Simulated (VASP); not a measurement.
Wanted: the native input for a VASP 6.6.1 run.

| Quantity | Value |
| --- | --- |
| Task | single point |
| Functional | PBE |
| Potentials or basis | VASP PAW PBE potentials, release 64 (W_sv, Si) |
| Cutoff | 520 eV |
| k mesh | 5 × 5 × 1 |
| Occupations | gaussian, width 0.1 eV |
| Spin | no spin polarisation |
| Dipole correction | yes |
| Further INCAR settings | ALGO = Fast; EDIFF = 1e-07; NBANDS = 98 |

The structure of SiW12 lies in POSCAR:

```
SiW12
1.0
    5.7094426449      0.0000000000      0.0000000000
    0.0000000000      5.7094426449      0.0000000000
    0.0000000000      0.0000000000     19.4446428585
W Si
12 1
Direct
    0.2500000000      0.2500000000      0.2057121866
    0.2500000000      0.7500000000      0.2057121866
    0.7500000000      0.2500000000      0.2057121866
    0.7500000000      0.7500000000      0.2057121866
    0.0000000000      0.0000000000      0.3071173000
    0.0000000000      0.5000000000      0.3071173000
    0.5000000000      0.0000000000      0.3071173000
    0.5000000000      0.5000000000      0.3071173000
    0.2500000000      0.2500000000      0.4085774635
    0.2500000000      0.7500000000      0.4085774635
    0.7500000000      0.2500000000      0.4085774635
    0.7500000000      0.7500000000      0.4085774635
    0.2500000000      0.2500000000      0.5294333732
```

The input as run:

INCAR

```
PREC = Accurate
ENCUT = 520
EDIFF = 1E-7
ISMEAR = 0
SIGMA = 0.1
LREAL = F
LASPH = T
NELM = 60
ALGO = Fast
ISIF = 2
LWAVE = F
LCHARG = F
LDIPOL = T
IDIPOL = 3
DIPOL = 0.5 0.5 0.324
GGA = PE
NBANDS = 98
```

KPOINTS

```
Automatic mesh
0
Gamma
  5 5 1
```

Potentials or basis: VASP PAW PBE potentials, release 64 (W_sv, Si).

Run with:

```bash
$ cat potpaw_PBE.64/W_sv/POTCAR potpaw_PBE.64/Si/POTCAR > POTCAR
$ mpirun -np 1 vasp_std > vasp.out
```

Results of the run:

```
Largest force          : 0.426 eV/Å
Band gap on the k mesh : zero (bands 86 and 87 overlap by 0.17 eV)
```

Caveat: spin-orbit coupling is left out, which moves the levels of the heavy elements.

Run time: 24 min on 1 thread of Oxide Virtual Turin-like Processor (shared host), peak memory 0.71 GiB.
